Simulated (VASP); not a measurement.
A run of VASP 6.6.1:

Contents of INCAR:

```
SYSTEM = TiGa3
PREC = Accurate
ENCUT = 520
EDIFF = 1E-8
ISMEAR = -1
SIGMA = 0.05
LREAL = .False.
LASPH = .True.
NELM = 60
ALGO = Normal
ISIF = 2
LWAVE = .False.
LCHARG = .False.
GGA = PS
LEFG = .True.
NBANDS = 34
```

The input KPOINTS:

```
regular mesh
0
Gamma
  14 14 14
  0 0 0
```

POSCAR

```
TiGa3
1.0
   -1.9070467233      1.9070467233      4.3959213726
    1.9070467233     -1.9070467233      4.3959213726
    1.9070467233      1.9070467233     -4.3959213726
Ti Ga
1 3
Direct
    0.0000000000      0.0000000000      0.0000000000
    0.5000000000      0.5000000000      0.0000000000
    0.7500000000      0.2500000000      0.5000000000
    0.2500000000      0.7500000000      0.5000000000
```

Potentials or basis: VASP PAW PBE potentials, release 64 (Ti_sv, Ga_d).

Command:

```console
$ cat potpaw_PBE.64/Ti_sv/POTCAR potpaw_PBE.64/Ga_d/POTCAR > POTCAR
$ mpirun -np 1 vasp_std > vasp.out
```

Hardware: 1 thread of Intel Xeon 8481C (shared host).

Q: How long does it take, and how much memory?

A: Run time: 14 min on 1 thread of Intel Xeon 8481C, with other jobs on the host, peak memory 0.57 GiB. Counts: scf iterations 18, k points 244.
